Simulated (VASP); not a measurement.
BeSe2, 6 atoms in the cell. It takes space group P4_2/nmc (No. 137, tetragonal). The conventional cell has a = 3.484 Å, b = 3.484 Å, c = 10.376 Å, α = 90.00°, β = 90.00°, γ = 90.00°. Within 2.9 Å of Be (site symmetry -4m2) lie 4 Se at 2.16 Å. Se (site symmetry 2mm) has 2 Be at 2.16 Å within 2.9 Å. The cell was generated, and may not be a known phase.

| Quantity | Value |
| --- | --- |
| Program | VASP 6.6.1 |
| Task | single point |
| Functional | PBE |
| Potentials or basis | VASP PAW PBE potentials, release 64 (Be, Se) |
| Cutoff | 600 eV |
| k mesh | 5 × 5 × 2 |
| Occupations | gaussian, width 0.2 eV |
| Spin | no spin polarisation |
| Dipole correction | no |
| Further INCAR settings | ALGO = Normal; EDIFF = 1e-06; NBANDS = 23 |

Potentials or basis: VASP PAW PBE potentials, release 64 (Be, Se).

Run with:

```bash
$ cat potpaw_PBE.64/Be/POTCAR potpaw_PBE.64/Se/POTCAR > POTCAR
$ mpirun -np 1 vasp_std > vasp.out
```

Hardware: 1 thread of Intel Xeon 8481C (shared host).

Question: How long does it take, and how much memory?

Answer: It took 84 s on 1 thread of Intel Xeon 8481C, on a shared host, peak memory 0.24 GiB. Counts: scf iterations 14, k points 12.
